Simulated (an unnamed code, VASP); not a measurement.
## One calculation of Nb, two programs

```
Nb
1.0
     0.00000    2.11500    2.11500
     1.90350    0.00000    2.11500
     1.90350    2.11500    0.00000
Nb
1
Direct
  0.00000 0.00000 0.00000
```

Change from the starting cell: strain -0.1000 x Voigt [1, 0, 0, 0, 0, 0], atoms carried along.

Alike in both runs: task single point; functional r2SCAN; k mesh 20 × 20 × 20; occupations gaussian, width 0.15 eV; no spin polarisation.

|  | VASP | unnamed code |
| --- | --- | --- |
| version | VASP 6.6.1 | unnamed code |
| potentials or method | VASP PAW PBE potentials, release 64 (Nb_sv) | scalar-relativistic, plane waves, PAW |
| plane-wave cutoff (eV) | 520 | 500 |
| valence electrons in the cell | 13 | 13 |

|  | VASP | unnamed code | unnamed code less VASP |
| --- | --- | --- | --- |
| gap on the k mesh at the Fermi level (eV) | none | none | - |
| pressure (GPa) | 15.8 | 16.0 | +0.22 |
| traceless stress, the component that is largest in VASP (GPa) | -16.36 | -16.40 | -0.046 |

VASP's potentials were made for PBE, not for r2SCAN. A gap of «none» marks a metal or a gap that the smearing closes.

Time and hardware:

|  | VASP | unnamed code |
| --- | --- | --- |
| wall time | not given | 12 s |
| run on | 1 core | 1 thread |
| processor | Intel Xeon 6975P-C (Granite Rapids) | Arm Neoverse V2 |
| launch command | `mpirun -np 1 vasp_std > vasp.out` | `dft run input.yaml --threads 1 --pin off --max-ram 2560MiB --backend cpu --events-out ev --progress --plain --runs-dir out` |

Each run was timed once on a shared host, so it is rough. A run may also have computed things that aren't shown. The unnamed code was a development build. These times show the scale of the cost.
